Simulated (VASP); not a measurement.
Runs of VASP 6.6.1 on CdSe. The structure is that of space group Fm-3m (No. 225), or close to it. The cells are those of the table. 

```tsv
cell	k mesh	gap on the mesh (eV)	pressure (GPa)
a = 3.828 Å, angles 60.0°, 2 atoms	12 × 12 × 12	none	16.7
a = 4.057 Å, angles 60.0°, 2 atoms	10 × 10 × 10	none	(b)
a = 4.110 Å, angles 60.0°, 2 atoms	10 × 10 × 10	none	(a)
a = 4.059 Å, angles 60.0°, 2 atoms	10 × 10 × 10	none	0.2
a = 3.888 Å, angles 60.0°, 2 atoms	10 × 10 × 10	none	11.1
```

Alike in all rows: task single point; level PBE; potentials or basis VASP PAW PBE potentials, release 64 (Cd, Se); no spin polarisation; cutoff (eV) 500; smearing gaussian 0.05 eV.

Q: Fill in the values left out.

A: (a) -1.9; (b) 0.3.

Caveats: semilocal functionals underestimate gaps, and a narrow one can read as zero; the cell stands under pressure (at least some runs).

A k mesh can miss the band edges, and the runs leave out spin-orbit coupling on Cd, Se.

A gap of «none» marks levels without a gap at the run's occupations.

Cost: 5 timed runs behind this (PBE single point; inputs of 2 atoms) needed 15 to 26 s of wall time each (median 22 s), on one MPI rank of Intel Xeon Platinum 8488C (Sapphire Rapids). Launch command: `mpirun -np 1 vasp_std > vasp.out`. The hosts were shared with other jobs, which can slow a run.
